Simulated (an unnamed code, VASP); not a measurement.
# One calculation of SnHSeS, two programs

```xyz
4
Lattice="3.6703 0.0000 0.0000 -1.8351 3.1785 0.0000 0.0000 0.0000 20.3330" Properties=species:S:1:pos:R:3 pbc="T T T"
Sn    0.0000    0.0000    5.7468
S     0.0000    2.1190    7.3330
Se    0.0000    2.1190    4.0000
H     2.4468    0.7063    9.7430
```

Alike in both runs: task single point; functional PBE; dispersion D3(BJ); k mesh 9 × 9 × 1; occupations gaussian, width 0.05 eV; collinear spin.

```csv
,VASP,unnamed code
version,VASP 6.6.1,unnamed code
potentials or method,"VASP PAW PBE potentials, release 64 (Sn_d, S, Se, H)","scalar-relativistic, plane waves, PAW"
plane-wave cutoff (eV),400,420
valence electrons in the cell,27,37
```

VASP gave:

| Item | Value |
| --- | --- |
| gap on the k mesh at the Fermi level (eV) | 0.17 |
| least direct gap on the mesh (eV) | 0.48 |
| rms of the force components (eV/Å) | 0.028 |
| net moment per atom (μB) | 0.25 |
| size of the moment on the site where the two differ most (μB) | 0.37 |

Problem. Estimate the unnamed code's values.

Solution. gap on the k mesh at the Fermi level (eV): 0.18; least direct gap on the mesh (eV): 0.48; rms of the force components (eV/Å): 0.029; net moment per atom (μB): 0.25; size of the moment on the site where the two differ most (μB): 0.85.

Site moments also hang on the region over which each program counts them. Atom by atom the forces differ by 0.005 eV/Å (rms over components). VASP's potentials hold 27 valence electrons a cell and the unnamed code's 37, so a difference there can come from the potentials and not from the codes. The unnamed code's warnings: stability check not made.

How long it took:

|  | VASP | unnamed code |
| --- | --- | --- |
| wall time | not given | 29 s |
| run on | 1 core | 1 thread |
| processor | virtual AMD Turin | Arm Neoverse V2 |
| launch command | `mpirun -np 1 vasp_std > vasp.out` | `dft run input.yaml --threads 1 --pin off --max-ram 3072MiB --backend cpu --events-out ev --progress --plain --runs-dir out` |

Each run was timed once on a shared host, so it is rough. A time includes anything else that the run computed. The unnamed code was a development build. These times show the scale of the cost.
